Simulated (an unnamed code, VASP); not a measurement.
**RbCl in VASP and in the unnamed code**

INCAR

```
  PREC = Accurate
  ENCUT = 500
  EDIFF = 1E-6
  ISMEAR = -1
  SIGMA = 0.05
  LREAL = F
  LASPH = T
  NELM = 120
  ALGO = Normal
  ISIF = 2
  LWAVE = F
  LCHARG = F
  NBANDS = 15
  GGA_COMPAT = F
```

KPOINTS

```
Automatic mesh
0
Gamma
  7 7 7
```

Contents of POSCAR:

```
RbCl
1.0
    0.0000000000      3.2740000000      3.2740000000
    3.2740000000      0.0000000000      3.2740000000
    3.2740000000      3.2740000000      0.0000000000
Rb Cl
1 1
Direct
    0.0000000000      0.0000000000      0.0000000000
    0.5000000000      0.5000000000      0.5000000000
```

Contents of input.yaml:

```yaml
crystal:
  lattice:
    - [0.0, 3.274, 3.274]
    - [3.274, 0.0, 3.274]
    - [3.274, 3.274, 0.0]
  atoms:
    - { symbol: Rb, position: [0.0, 0.0, 0.0] }
    - { symbol: Cl, position: [0.5, 0.5, 0.5] }
hamiltonian:
  xc: lda
  pseudopotentials: { kind: paw }
kpoints:
  mp_grid: { grid: [7, 7, 7] }
  band_path:
    path:
      - [[0.0, 0.0, 0.0], [0.5, 0.0, 0.5], [0.5, 0.25, 0.75], [0.375, 0.375, 0.75], [0.0, 0.0, 0.0], [0.5, 0.5, 0.5], [0.625, 0.25, 0.625], [0.5, 0.25, 0.75], [0.5, 0.5, 0.5], [0.375, 0.375, 0.75]]
      - [[0.625, 0.25, 0.625], [0.5, 0.0, 0.5]]
    npoints: 14
scf:
  occupations: { method: fermi_dirac, width: 0.05 }
  n_extra_bands: 6
output:
  forces: true
  stress: true
  eigenvalues: true
  fatbands: true
```

Alike in both runs: functional LDA; k mesh 7 × 7 × 7; occupations fermi-dirac, width 0.05 eV; no spin polarisation.

|  | VASP | unnamed code |
| --- | --- | --- |
| version | VASP 6.6.1 | unnamed code |
| potentials or method | VASP PAW LDA potentials, release 64 (Rb_sv, Cl) | unnamed-code PAW |
| plane-wave cutoff (eV) | 500 | 420 |
| valence electrons in the cell | 16 | 16 |
| task | single point | band structure |

```tsv
	VASP	unnamed code	unnamed code less VASP
gap on the k mesh at the Fermi level (eV)	4.60	4.60	-0.007
least direct gap on the mesh (eV)	4.60	4.60	-0.007
pressure (GPa)	-1.4	-1.4	-0.01
```

LDA's correlation is that of Perdew and Zunger in VASP and of Perdew and Wang (1992) in the unnamed code.

Run times:

|  | VASP | unnamed code |
| --- | --- | --- |
| wall time | not given | 4.9 s |
| run on | 1 core | 1 thread |
| processor | Intel Xeon 8259CL | Intel Xeon at 2.3 GHz |
| launch command | `mpirun -np 1 vasp_std > vasp.out` | `dft run input.yaml --threads 1 --pin off --max-ram 3584MiB --backend cpu --events-out ev --progress --plain --runs-dir out` |

Each time is that of a single run on a host shared with other jobs, which can slow it. A run may also have computed things that aren't shown. The unnamed code was a development build. These times show the scale of the cost.
